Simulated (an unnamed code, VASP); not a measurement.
# AlH3: VASP beside the unnamed code

```xyz
8
Lattice="2.2439 1.2955 3.9482 -2.2439 1.2955 3.9482 0.0000 -2.5911 3.9482" Properties=species:S:1:pos:R:3 pbc="T T T"
Al    0.0000    0.0000    0.0000
Al    0.0000    0.0000    5.9222
H     0.5642    1.2955    6.9093
H    -1.4041   -0.1592    6.9093
H     0.8399   -1.1364    6.9093
H    -0.5642   -1.2955    4.9352
H     1.4041    0.1592    4.9352
H    -0.8399    1.1364    4.9352
```

Alike in both runs: task single point; functional r2SCAN; k mesh 6 × 6 × 6; occupations gaussian, width 0.02 eV; no spin polarisation.

|  | VASP | unnamed code |
| --- | --- | --- |
| version | VASP 6.6.1 | unnamed code |
| potentials or method | VASP PAW PBE potentials, release 64 (Al, H), cutoff 520 eV | scalar-relativistic, plane waves, PAW |
| valence electrons in the cell | 12 | 12 |

```csv
,VASP,unnamed code,unnamed code less VASP
gap on the k mesh at the Fermi level (eV),2.81,2.81,+0.003
least direct gap on the mesh (eV),2.91,2.91,+0.002
pressure (GPa),-2.5,-2.1,+0.38
"traceless stress, the component that is largest in VASP (GPa)",0.17,0.17,+0.004
rms of the force components (eV/Å),0.035,0.032,-0.0026
```

VASP's potentials were made for PBE, not for r2SCAN. Atom by atom the forces differ by 0.003 eV/Å (rms over components). The functional is the same, so the differences come from potentials, cutoffs and numerics.

Cost of the runs:

- unnamed code: 78 s of wall time on 1 thread of an Arm Neoverse V2, started by `dft run input.yaml --threads 1 --pin off --max-ram 2560MiB --backend cpu --events-out ev --progress --plain --runs-dir out`.

Each run was timed once on a shared host, so it is rough. A run may also have computed things that aren't shown. The unnamed code was a development build. These times show the scale of the cost.
